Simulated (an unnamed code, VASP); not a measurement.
Two plane-wave programs on B2I3

File INCAR:

```
SYSTEM = B2I3
PREC = Accurate
ENCUT = 600
EDIFF = 1E-6
ISMEAR = 0
SIGMA = 0.1
LREAL = .FALSE.
LASPH = .TRUE.
NELM = 80
ALGO = Normal
ISIF = 3
LWAVE = .FALSE.
LCHARG = .FALSE.
GGA = PE
IBRION = 2
NSW = 90
EDIFFG = -0.04
```

File KPOINTS:

```
Automatic mesh
0
G
  3 3 3
  0 0 0
```

The input POSCAR:

```
B2I3
1.0
    3.5662626668      2.0589827106      6.4911336013
   -3.5662626668      2.0589827106      6.4911336013
    0.0000000000     -4.1179654214      6.4911336013
B I
4 6
Direct
    0.8521800000      0.8521800000      0.8521800000
    0.6478200000      0.6478200000      0.6478200000
    0.1478200000      0.1478200000      0.1478200000
    0.3521800000      0.3521800000      0.3521800000
    0.0562500000      0.4437500000      0.7500000000
    0.7500000000      0.0562500000      0.4437500000
    0.4437500000      0.7500000000      0.0562500000
    0.9437500000      0.5562500000      0.2500000000
    0.2500000000      0.9437500000      0.5562500000
    0.5562500000      0.2500000000      0.9437500000
```

Input for the unnamed code:

```yaml
crystal:
  lattice:
    - [3.5662626668, 2.0589827106, 6.4911336013]
    - [-3.5662626668, 2.0589827106, 6.4911336013]
    - [0.0, -4.1179654214, 6.4911336013]
  atoms:
    - { symbol: B, position: [0.85218, 0.85218, 0.85218] }
    - { symbol: B, position: [0.64782, 0.64782, 0.64782] }
    - { symbol: B, position: [0.14782, 0.14782, 0.14782] }
    - { symbol: B, position: [0.35218, 0.35218, 0.35218] }
    - { symbol: I, position: [0.05625, 0.44375, 0.75] }
    - { symbol: I, position: [0.75, 0.05625, 0.44375] }
    - { symbol: I, position: [0.44375, 0.75, 0.05625] }
    - { symbol: I, position: [0.94375, 0.55625, 0.25] }
    - { symbol: I, position: [0.25, 0.94375, 0.55625] }
    - { symbol: I, position: [0.55625, 0.25, 0.94375] }
basis:
  ecutwfc: 420
kpoints:
  mp_grid: { grid: [3, 3, 3] }
hamiltonian:
  xc: pbe
scf:
  occupations: { method: gaussian, width: 0.1 }
  lower_state_search: "off"
output:
  forces: true
  stress: true
  eigenvalues: true
relax:
  adjacent_minimum: "off"
  f_tol: 0.04
  max_steps: 70
  cell: { stress_tol: 0.4 }
```

Alike in both runs: task relaxation of cell and atoms; functional PBE; k mesh 3 × 3 × 3; occupations gaussian, width 0.1 eV; no spin polarisation.

```csv
,VASP,unnamed code
version,VASP 6.6.1,unnamed code
potentials or method,"VASP PAW PBE potentials, release 64 (B, I), cutoff 600 eV","scalar-relativistic, plane waves, PAW"
valence electrons in the cell,54,114
```

The unnamed code gave:

- gap on the k mesh at the Fermi level, each at its own relaxed structure (eV): none
- relaxed volume (Å³/atom): 32.57
- relaxed length of the cell vector where the two differ most in proportion (Å): 8.885

Question: Estimate VASP's values.

Answer: gap on the k mesh at the Fermi level, each at its own relaxed structure (eV): none; relaxed volume (Å³/atom): 33.05; relaxed length of the cell vector where the two differ most in proportion (Å): 8.950.

A gap of «none» marks a metal or a gap that the smearing closes. VASP's potentials hold 54 valence electrons a cell and the unnamed code's 114, so a difference there can come from the potentials and not from the codes.

Neither program's run includes spin-orbit coupling. Noted on VASP's run: the volume moved by over 15 %.

Run times:

|  | unnamed code | VASP |
| --- | --- | --- |
| wall time | 141 s | not given |
| run on | 1 thread | 1 core |
| processor | Arm Neoverse V1 | Intel Xeon 8259CL |
| launch command | `dft run input.yaml --threads 1 --pin off --max-ram 2560MiB --backend cpu --events-out ev --progress --plain --runs-dir out` | `mpirun -np 1 vasp_std > vasp.out` |

Each time is that of a single run on a host shared with other jobs, which can slow it. The unnamed code's time covers its whole relaxation, of 13 steps. The unnamed code was a development build.
